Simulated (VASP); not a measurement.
# C (C2/m) in VASP: a series of runs

C is run at these levels: PBE; tasks: single point.

Everything below comes from runs of VASP 6.6.1. Logs are shortened: lines on timing, memory, paths and dates and some standing lists are left out, and cuts for length are marked.

### 1 The cell of the first run

Symmetry: C2/m, No. 12, monoclinic system. The conventional cell has a = 4.272 Å, b = 2.467 Å, c = 8.707 Å, α = 90.00°, β = 90.00°, γ = 90.00°. Within 1.9 Å of C (site symmetry m) lie 3 C at 1.42 Å. C (site symmetry m) has 3 C at 1.42 Å within 1.9 Å.

### 2 Single point, PBE

INCAR reads:

```
SYSTEM = C
PREC = Accurate
ENCUT = 520
EDIFF = 1E-6
ISMEAR = 0
SIGMA = 0.15
LREAL = .False.
LASPH = .True.
NELM = 100
ALGO = Normal
ISIF = 2
LWAVE = .False.
LCHARG = .False.
GGA = PE
NBANDS = 16
```

KPOINTS reads:

```
Automatic mesh
0
Gamma
  18 18 6
  0 0 0
```

POSCAR reads:

```
C
1.0
    1.2332770792     -2.1360444277      0.0000000000
    1.2332770792      2.1360444277      0.0000000000
    0.0000000000      0.0000000000      8.7070252276
C
4
Direct
    0.1033230752      0.8966769248      0.7208809709
    0.5633426333      0.4366573667      0.2791189228
    0.8966769248      0.1033230752      0.2791190291
    0.4366573667      0.5633426333      0.7208810772
```

Potentials or basis: VASP PAW PBE potentials, release 64 (C).

Command:

```sh
> cat potpaw_PBE.64/C/POTCAR > POTCAR
> mpirun -np 1 vasp_std > vasp.out
```

OUTCAR:

```text
SYSTEM = C
   PREC = Accurate
   ENCUT = 520
   EDIFF = 1E-6
   ISMEAR = 0
   LREAL = .False.
   LASPH = .True.
   NELM = 100
   ISIF = 2
   GGA = PE

 ion  position               nearest neighbor table
   1  0.103  0.897  0.721-   4 1.42   4 1.42   4 1.42
   2  0.563  0.437  0.279-   3 1.42   3 1.42   3 1.42
   3  0.897  0.103  0.279-   2 1.42   2 1.42   2 1.42
   4  0.437  0.563  0.721-   1 1.42   1 1.42   1 1.42

  LATTYP: Found a base centered orthorhombic cell.
 ALAT       =     2.4665541584
 B/A-ratio  =     1.7320069137
 C/A-ratio  =     3.5300361024

  Lattice vectors:

 A1 = (   1.2332770792,  -2.1360444277,   0.0000000000)
 A2 = (   1.2332770792,   2.1360444277,   0.0000000000)
 A3 = (   0.0000000000,   0.0000000000,   8.7070252276)

Analysis of symmetry for initial positions (statically):
=====================================================================
 Subroutine PRICEL returns:
 Original cell was already a primitive cell.

 Routine SETGRP: Setting up the symmetry group for a
 base centered orthorhombic supercell.

 Subroutine GETGRP returns: Found  4 space group operations
 (whereof  4 operations were pure point group operations)
 out of a pool of  8 trial point group operations.

The static configuration has the point symmetry C_2h.

Analysis of symmetry for dynamics (positions and initial velocities):
=====================================================================
 Subroutine PRICEL returns:
 Original cell was already a primitive cell.

 Routine SETGRP: Setting up the symmetry group for a
 base centered orthorhombic supercell.

 Subroutine GETGRP returns: Found  4 space group operations
 (whereof  4 operations were pure point group operations)
 out of a pool of  8 trial point group operations.

The dynamic configuration has the point symmetry C_2h.

 Subroutine INISYM returns: Found  4 space group operations
 (whereof  4 operations are pure point group operations),
 and found     1 'primitive' translations

----------------------------------------------------------------------------------------

                                     Primitive cell

  volume of cell :      45.8744

  direct lattice vectors                    reciprocal lattice vectors
     1.233277079 -2.136044428  0.000000000     0.405423897 -0.234077528  0.000000000
     1.233277079  2.136044428  0.000000000     0.405423897  0.234077528  0.000000000
     0.000000000  0.000000000  8.707025228     0.000000000  0.000000000  0.114849788

  length of vectors
     2.466507278  2.466507278  8.707025228     0.468146159  0.468146159  0.114849788

  position of ions in fractional coordinates (direct lattice)
     0.103323075  0.896676925  0.720880971
     0.563342633  0.436657367  0.279118923
     0.896676925  0.103323075  0.279119029
     0.436657367  0.563342633  0.720881077

  ion indices of the primitive-cell ions
   primitive index   ion index
                 1           1
                 2           2
                 3           3
                 4           4

----------------------------------------------------------------------------------------

 KPOINTS: Automatic mesh

Automatic generation of k-mesh.
 Grid dimensions read from file:
 generate k-points for:   18   18    6

 Generating k-lattice:

  Cartesian coordinates                     Fractional coordinates (reciprocal lattice)
     0.022523550 -0.013004307  0.000000000     0.055555556  0.000000000  0.000000000
     0.022523550  0.013004307  0.000000000     0.000000000  0.055555556  0.000000000
     0.000000000  0.000000000  0.019141631     0.000000000  0.000000000  0.166666667

  Length of vectors
     0.026008120  0.026008120  0.019141631

  Shift w.r.t. Gamma in fractional coordinates (k-lattice)
     0.000000000  0.000000000  0.000000000

 Subroutine IBZKPT returns following result:
 ===========================================

 Found    524 irreducible k-points:

 Following reciprocal coordinates:
            Coordinates               Weight
  0.000000  0.000000  0.000000      1.000000
  0.055556  0.000000  0.000000      4.000000
  0.111111  0.000000  0.000000      4.000000
  0.166667  0.000000  0.000000      4.000000
  0.222222  0.000000  0.000000      4.000000
  0.277778  0.000000  0.000000      4.000000
[... 16 lines left out ...]
 -0.277778  0.055556  0.000000      4.000000
 -0.222222  0.055556  0.000000      4.000000
 [... further k-points ...]
   k-points           NKPTS =    524   k-points in BZ     NKDIM =    524   number of bands    NBANDS=     16
   number of dos      NEDOS =    301   number of ions     NIONS =      4
   total plane-waves  NPLWV =  22680
   dimension x,y,z NGX =    18 NGY =   18 NGZ =   70
   dimension x,y,z NGXF=    36 NGYF=   36 NGZF=  140
   ions per type =               4
   NGX,Y,Z   is equivalent  to a cutoff of  12.13, 12.13, 13.37 a.u.
   NGXF,Y,Z  is equivalent  to a cutoff of  24.26, 24.26, 26.73 a.u.
 SYSTEM =  C
   PREC   = accura    normal or accurate (medium, high low for compatibility)
   ISTART =      0    job   : 0-new  1-cont  2-samecut
   ICHARG =      2    charge: 1-file 2-atom 10-const
   ISPIN  =      1    spin polarized calculation?
   LNONCOLLINEAR =      F non collinear calculations
   LSORBIT =      F    spin-orbit coupling
   LASPH  =      T    aspherical Exc in radial PAW
   ENCUT  =  520.0 eV  38.22 Ry    6.18 a.u.   4.59  4.59 16.19*2*pi/ulx,y,z
   NELM   =    100;   NELMIN=  2; NELMDL= -5     # of ELM steps
   EDIFF  = 0.1E-05   stopping-criterion for ELM
   LREAL  =      F    real-space projection
   EDIFFG = 0.1E-04   stopping-criterion for IOM
   NSW    =      0    number of steps for IOM
   IBRION =     -1    ionic relax: 0-MD 1-quasi-New 2-CG
   NFREE  =      0    steps in history (QN), initial steepest desc. (CG)
   ISIF   =      2    stress and relaxation
   ISYM   =      2    0-nonsym 1-usesym 2-fastsym
   POTIM  = 0.5000    time-step for ionic-motion
   TEBEG  =    0.0;   TEEND  =   0.0 temperature during run
   PSTRESS=    0.0 pullay stress
   NELECT =      16.0000    total number of electrons
   NUPDOWN=      -1.0000    fix difference up-down
   EMIN   =  10.00;   EMAX   =-10.00  energy-range for DOS
   EFERMI =   0.00;   METHOD = LEGACY
   ISMEAR =     0;   SIGMA  =   0.15  broadening in eV -4-tet -1-fermi 0-gaus
   EFERMI_NEDOS =   21; number of points for ismear=-14 and -15
   IALGO  =     38    algorithm
   IMIX   =      4    mixing-type and parameters
     AMIX     =   0.40;   BMIX     =  1.00
     AMIX_MAG =   1.60;   BMIX_MAG =  1.00
  volume/ion in A,a.u.               =      11.47        77.39
  Fermi-wavevector in a.u.,A,eV,Ry     =   1.152368  2.177660 18.067889  1.327952
  Thomas-Fermi vector in A             =   2.289020
   LORBIT       =      0    0 simple, 1 ext, 2 COOP (PROOUT), +10 PAW based schemes
   GGA     = PE    functional components
   LHFCALC =     F    Hartree Fock is set to
   AEXX    =    0.0000 exact exchange contribution
   IVDW    =     0    specifies the selected vdW correction
   LEPSILON=     F    determine dielectric tensor
   LRPA    =     F    only Hartree local field effects (RPA)
 non-spin polarized calculation
 Gauss-broadening in eV      SIGMA  =   0.15
  energy-cutoff  :      520.00
  volume of cell :       45.87
 maximum number of plane-waves:      1260
   NGX =  9   NGY =  9   NGZ = 33

 number of electron      16.0000003 magnetization

 Free energy of the ion-electron system (eV)
  ---------------------------------------------------
  ext. energy  EPLUGINS =         0.00000000
  ---------------------------------------------------
  free energy    TOTEN  =       -36.90096523 eV

  energy without entropy =      -36.89957446  energy(sigma->0) =      -36.90026985

 E-fermi :   2.6443     XC(G=0):  -8.5785

 val. band max:        2.6065534395   @ k =   0.3333   0.3333   0.5000
 cond. band min:       2.6808552838   @ k =   0.3333   0.3333   0.5000
 fundamental gap:      0.0743018442
 Fermi energy:         2.6443056192

 k-point     1 :       0.0000    0.0000    0.0000
  band No.  band energies     occupation
      1     -16.8947      2.00000
      2     -16.8425      2.00000
      3      -5.2378      2.00000
      4      -4.6818      2.00000
      5      -0.3991      2.00000
      6      -0.3975      2.00000
[... 8 lines left out ...]
     15      11.9670      0.00000
     16      14.0522      0.00000

 k-point     2 :       0.0556    0.0000    0.0000
  band No.  band energies     occupation
      1     -16.8217      2.00000
      2     -16.7698      2.00000
      3      -5.1498      2.00000
      4      -4.5959      2.00000
      5      -0.6965      2.00000
      6      -0.6929      2.00000
[... 8 lines left out ...]
     15      12.0691      0.00000
     16      13.7939      0.00000

 k-point     3 :       0.1111    0.0000    0.0000
  band No.  band energies     occupation
      1     -16.6029      2.00000
      2     -16.5518      2.00000
      3      -4.8867      2.00000
      4      -4.3390      2.00000
      5      -1.5150      2.00000
      6      -1.5091      2.00000
[... 8 lines left out ...]
     15      12.3553      0.00000
     16      13.0610      0.00000

 k-point     4 :       0.1667    0.0000    0.0000
  band No.  band energies     occupation
      1     -16.2393      2.00000
      2     -16.1896      2.00000
      3      -4.4515      2.00000
      4      -3.9145      2.00000
      5      -2.6902      2.00000
      6      -2.6811      2.00000
[... 8 lines left out ...]
     15      12.8032      0.00000
     16      13.4849      0.00000
[... 324 lines left out ...]
 k-point    22 :      -0.3333    0.0556    0.0000
  band No.  band energies     occupation
      1     -14.6601      2.00000
      2     -14.6163      2.00000
      3      -6.2469      2.00000
      4      -6.2291      2.00000
      5      -3.1520      2.00000
      6      -3.1474      2.00000
[... 8 lines left out ...]
     15      14.6102      0.00000
     16      16.9330      0.00000

 k-point    23 :      -0.2778    0.0556    0.0000
  band No.  band energies     occupation
      1     -15.3735      2.00000
      2     -15.3270      2.00000
      3      -4.7966      2.00000
      4      -4.7831      2.00000
      5      -3.4267      2.00000
      6      -2.9179      2.00000
[... 8 lines left out ...]
     15      13.8048      0.00000
     16      15.5318      0.00000

 k-point    24 :      -0.2222    0.0556    0.0000
  band No.  band energies     occupation
      1     -15.9496      2.00000
      2     -15.9010      2.00000
      3      -4.1066      2.00000
      4      -3.5783      2.00000
      5      -3.4044      2.00000
      6      -3.3952      2.00000
[... 8 lines left out ...]
     15      13.1414      0.00000
     16      13.9795      0.00000

 [... further k-points ...]
[... 5 lines left out ...]
  --------------------------------------------------------------------------------------
  -------------------------------------------------------------------------------------
  Total        0.1517840      0.1443159      0.0404758      0.0000000     -0.0022788      0.0000000
  in kB        5.3010967      5.0402733      1.4136300      0.0000000     -0.0795880      0.0000000
  external PRESSURE =       3.9183333 kB  Pullay stress =       0.0000000 kB

 VOLUME and BASIS-vectors are now :
 -----------------------------------------------------------------------------
  energy-cutoff  :      520.00
  volume of cell :       45.87
      direct lattice vectors                 reciprocal lattice vectors
     1.233277079 -2.136044428  0.000000000     0.405423897 -0.234077528  0.000000000
     1.233277079  2.136044428  0.000000000     0.405423897  0.234077528  0.000000000
     0.000000000  0.000000000  8.707025228     0.000000000  0.000000000  0.114849788

 POSITION                                       TOTAL-FORCE (eV/Angst)
 -----------------------------------------------------------------------------------
      1.23328      1.69464      6.27673         0.000000     -0.000062      0.011380
      1.23328     -0.27061      2.43030         0.000000      0.000433     -0.009683
      1.23328     -1.69464      2.43030         0.000000      0.000062     -0.011380
      1.23328      0.27061      6.27673         0.000000     -0.000433      0.009683
 -----------------------------------------------------------------------------------
    total drift:                               -0.000000     -0.000000      0.000000

  FREE ENERGIE OF THE ION-ELECTRON SYSTEM (eV)
  ---------------------------------------------------
  free  energy   TOTEN  =       -36.9009652303 eV

  energy  without entropy=      -36.8995744617  energy(sigma->0) =      -36.90026985
```

It took 3.2 min on 1 thread of AMD EPYC 9R45 (Zen 5), shared host; peak memory 0.34 GiB.

What came out:

```
Free energy   : -36.9010 eV
Pressure      : 0.4 GPa
Largest force : 0.011 eV/Å
```

Forces in eV/Å, atoms in the order of the input:
```
C    0.000  0.000  0.011
C    0.000  0.000 -0.010
C    0.000  0.000 -0.011
C    0.000  0.000  0.010
```

Caveat: this functional lacks dispersion, which binds layers or chains, so the pressure and a relaxed spacing across them are unreliable.

### 3 Single point, PBE (atoms displaced along several vibrational modes)

INCAR reads:

```
SYSTEM = C
ALGO     = Normal         ! electronic algorithm
EDIFF    = 1E-6           ! SCF threshold, eV
ENCUT    = 520            ! plane-wave cutoff, eV
GGA      = PE             ! functional
ISIF     = 2              ! what is computed and relaxed
ISMEAR   = 0              ! smearing method
LASPH    = .TRUE.         ! aspherical terms in the spheres
LCHARG   = .FALSE.        ! write CHGCAR
LREAL    = .FALSE.        ! projectors in reciprocal space
LWAVE    = .FALSE.        ! write WAVECAR
NBANDS   = 16             ! bands
NELM     = 60             ! most SCF steps
PREC     = Accurate       ! precision mode
SIGMA    = 0.15           ! smearing width, eV
```

KPOINTS reads:

```
k-points
0
G
  18 18 6
  0 0 0
```

POSCAR reads:

```
C
1.0
    1.2332770792     -2.1360444277      0.0000000000
    1.2332770792      2.1360444277      0.0000000000
    0.0000000000      0.0000000000      8.7070252276
C
4
Direct
    0.1033230181      0.8966769819      0.7012646271
    0.5633425762      0.4366574238      0.2987352665
    0.8966769819      0.1033230181      0.2987353729
    0.4366574238      0.5633425762      0.7012647335
```

Potentials or basis: VASP PAW PBE potentials, release 64 (C).

Command:

```sh
> cat potpaw_PBE.64/C/POTCAR > POTCAR
> mpirun -np 1 vasp_std > vasp.out
```

Run time: 6.1 min. Hardware: 1 thread of Intel Xeon Platinum 8259CL at 2.50GHz (Skylake/Cascade Lake), shared host; peak memory 0.36 GiB.

The run converged. Its results:

```
Free energy   : -36.8866 eV
Pressure      : 0.5 GPa
Largest force : 0.039 eV/Å
```

Forces in eV/Å, atoms in the order of the input:
```
C    0.000  0.000  0.039
C    0.000  0.002 -0.034
C    0.000  0.000 -0.039
C    0.000 -0.002  0.034
```

Stress tensor (GPa, compression positive):
```
 0.49  0.00  0.00
 0.00  0.39 -0.03
 0.00 -0.03  0.76
```

Caveat: the cell differs from its parent crystal (atoms displaced along several vibrational modes); this functional lacks dispersion, which binds layers or chains, so the pressure and a relaxed spacing across them are unreliable.

### 4 Single point, PBE

INCAR reads:

```
  PREC = Accurate
  ENCUT = 520
  EDIFF = 1E-7
  ISMEAR = 0
  SIGMA = 0.15
  LREAL = F
  LASPH = T
  NELM = 100
  ALGO = Normal
  ISIF = 2
  LWAVE = F
  LCHARG = F
  GGA = PE
  NBANDS = 16
```

KPOINTS reads:

```
Automatic mesh
0
Gamma
  18 18 6
```

POSCAR reads:

```
C
1.0
    1.2332770792     -2.1360444277      0.0000000000
    1.2332770792      2.1360444277      0.0000000000
    0.0000000000      0.0000000000      8.7070252276
C
4
Direct
    0.1033232465      0.8966767535      0.7797300022
    0.5633428046      0.4366571954      0.2202698915
    0.8966767535      0.1033232465      0.2202699978
    0.4366571954      0.5633428046      0.7797301085
```

Command:

```sh
> cat potpaw_PBE.64/C/POTCAR > POTCAR
> mpirun -np 1 vasp_std > vasp.out
```

Wall time 6 min (1 thread of Intel Xeon Platinum 8259CL at 2.50GHz (Skylake/Cascade Lake), shared host); peak memory 0.37 GiB.

Results (log left out):

| Item | Value |
| --- | --- |
| Free energy | -36.9007 eV |
| Pressure | 0.4 GPa |
| Largest force | 0.012 eV/Å |

Forces in eV/Å, atoms in the order of the input:
```
C    0.000  0.000 -0.012
C    0.000  0.001  0.010
C    0.000  0.000  0.012
C    0.000 -0.001 -0.010
```

Stress tensor (GPa, compression positive):
```
0.53 0.00 0.00
0.00 0.50 0.01
0.00 0.01 0.16
```

Caveat: this functional lacks dispersion, which binds layers or chains, so the pressure and a relaxed spacing across them are unreliable.

### 5 Overview

| cell | pressure (GPa) | largest force (eV/Å) |
| --- | --- | --- |
| as given, atomic positions A | 0.4 | 0.01 |
| as given, atomic positions B | 0.5 | 0.04 |
| as given, atomic positions C | 0.4 | 0.01 |

Alike in all rows: task single point; level PBE; potentials or basis VASP PAW PBE potentials, release 64 (C); no spin polarisation; k mesh 18 × 18 × 6; cutoff (eV) 520; smearing gaussian 0.15 eV.

Caveats: this functional lacks dispersion, which binds layers or chains, so the pressure and a relaxed spacing across them are unreliable.

Absolute energies hang on the potentials; compare differences alone.
